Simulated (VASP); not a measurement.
## Tl: single point with PBE

Crystal: Tl.

```xyz
1
Lattice="-1.9619 1.9619 1.9619 1.9619 -1.9619 1.9619 1.9619 1.9619 -1.9619" Properties=species:S:1:pos:R:3 pbc="T T T"
Tl    0.0000    0.0000    0.0000
```

This isn't the form of Tl at room conditions, which is hcp.

```json
{
 "Program": "VASP 6.6.1",
 "Task": "single point",
 "Functional": "PBE",
 "Potentials or basis": "VASP PAW PBE potentials, release 64 (Tl_d)",
 "Cutoff": "520 eV",
 "k mesh": "20 × 20 × 20",
 "Occupations": "fermi-dirac, width 0.0612256 eV",
 "Spin": "no spin polarisation"
}
```

| Quantity | Value |
| --- | --- |
| Pressure | 1.1 GPa |
| Band gap on the k mesh | zero (an odd number of electrons rules out a gap without spin polarisation) |

Levels at points of the mesh, in eV from the Fermi level:
```csv
k point,band 2,band 3,band 4,band 5,band 6,band 7,band 8,band 9,band 10,band 11
"(0.00, 0.00, 0.00)",-11.61,-11.61,-11.23,-11.23,-9.69,10.26,10.26,10.26,12.20,12.20
"(0.50, 0.00, 0.00)",-11.73,-11.26,-11.23,-10.99,-5.06,-2.53,5.60,6.98,9.68,10.92
"(0.50, 0.50, 0.50)",-11.78,-11.05,-11.05,-11.05,-1.90,1.44,1.44,1.44,6.33,6.33
```

It took 60 s on 1 thread of Intel(R) Xeon(R) Platinum 8259CL CPU @ 2.50GHz (Skylake/Cascade Lake), with other jobs on the host, peak memory 0.22 GiB.

Caveat: spin-orbit coupling is left out, which moves the levels of the heavy elements.
